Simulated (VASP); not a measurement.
Set up this calculation in VASP 6.6.1, as the native input.

```
Task                   : single point
Functional             : PBE
Potentials or basis    : VASP PAW PBE potentials, release 64 (Sn_d, O)
Cutoff                 : 600 eV
k mesh                 : 8 × 8 × 8
Occupations            : fermi-dirac, width 0.02 eV
Spin                   : no spin polarisation
Dipole correction      : no
Further INCAR settings : ALGO = Normal; EDIFF = 1e-06; NBANDS = 17
```

The structure of SnO lies in POSCAR:

```
SnO
1.0
   -0.0445952690      2.6636194486      2.6636194486
    2.6636194486     -0.0445952690      2.6636194486
    2.6636194486      2.6636194486     -0.0445952690
Sn O
1 1
Direct
   -0.0030296748     -0.0030296748     -0.0030296748
    0.2530296748      0.2530296748      0.2530296748
```

This cell differs from its parent crystal: strain along [111] -2.5%.

These files were run (other wordings do the same):

INCAR

```
ALGO = Normal
EDIFF = 1E-6
ENCUT = 600
GGA = PE
GGA_COMPAT = False
ISIF = 2
ISMEAR = -1
LASPH = True
LCHARG = True
LELF = True
LREAL = False
LVHAR = True
LWAVE = False
NBANDS = 17
NELM = 120
PREC = Accurate
SIGMA = 0.02
```

KPOINTS

```
k-points
0
Gamma
  8 8 8
```

Potentials or basis: VASP PAW PBE potentials, release 64 (Sn_d, O).

The run is started by

```console
$ cat potpaw_PBE.64/Sn_d/POTCAR potpaw_PBE.64/O/POTCAR > POTCAR
$ mpirun -np 1 vasp_std > vasp.out
```

Results of the run:

The pressure is 3.8 GPa. The largest force is 0.009 eV/Å and the band gap on the k mesh is zero (bands 10 and 11 overlap by 0.14 eV).

Caveat: the cell differs from its parent crystal (strain along [111] -2.5%); the cell stands under pressure; the structure was generated, so it needn't be the stable form of SnO; semilocal functionals underestimate gaps, and a narrow one can read as zero; spin-orbit coupling is left out, which moves the levels of the heavy elements.

It took 43 s on 1 thread of Intel(R) Xeon(R) Processor (Emerald Rapids) (shared host), peak memory 0.2 GiB.
